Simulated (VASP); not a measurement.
Wanted: the native input for a VASP 6.6.1 run.

```
Task                   : single point
Functional             : PBE
Potentials or basis    : VASP PAW PBE potentials, release 64 (Bi_d, Te)
Cutoff                 : 520 eV
k mesh                 : 14 × 14 × 14
Occupations            : gaussian, width 0.15 eV
Spin                   : no spin polarisation
Dipole correction      : no
Further INCAR settings : ALGO = Normal; EDIFF = 1e-07; NBANDS = 18
```

The structure of BiTe lies in POSCAR:

```
BiTe
1.0
   -0.1617500000      3.2350000000      3.2350000000
    3.2350000000     -0.1617500000      3.2350000000
    3.0732500000      3.0732500000      0.0000000000
Bi Te
1 1
Direct
    0.0000000000      0.0000000000      0.0000000000
    0.5000000000      0.5000000000      0.5000000000
```

This cell differs from its parent crystal: strain -0.1000 x Voigt [0, 0, 0, 0, 0, 1].

One way to write it, as run:

INCAR

```
SYSTEM = BiTe
ALGO = Normal ; EDIFF = 1E-7
ENCUT = 520 ; GGA = PE
ISIF = 2 ; ISMEAR = 0
LASPH = .TRUE. ; LCHARG = .FALSE.
LREAL = .FALSE. ; LWAVE = .FALSE.
NBANDS = 18 ; NELM = 100
PREC = Accurate ; SIGMA = 0.15
```

KPOINTS

```
k-points
0
G
  14 14 14
  0 0 0
```

Potentials or basis: VASP PAW PBE potentials, release 64 (Bi_d, Te).

Run with:

```console
$ cat potpaw_PBE.64/Bi_d/POTCAR potpaw_PBE.64/Te/POTCAR > POTCAR
$ mpirun -np 1 vasp_std > vasp.out
```

Results of the run:

* Pressure: 0.6 GPa
* Band gap on the k mesh: zero (an odd number of electrons rules out a gap without spin polarisation)

Caveat: the cell differs from its parent crystal (strain -0.1000 x Voigt [0, 0, 0, 0, 0, 1]); spin-orbit coupling is left out, which moves the levels of the heavy elements; an odd number of electrons without spin polarisation forces a metal; a magnetic or distorted state may lie lower.

It took 3.4 min on 1 thread of Intel(R) Xeon(R) 6975P-C (Granite Rapids) (shared host), peak memory 0.6 GiB.
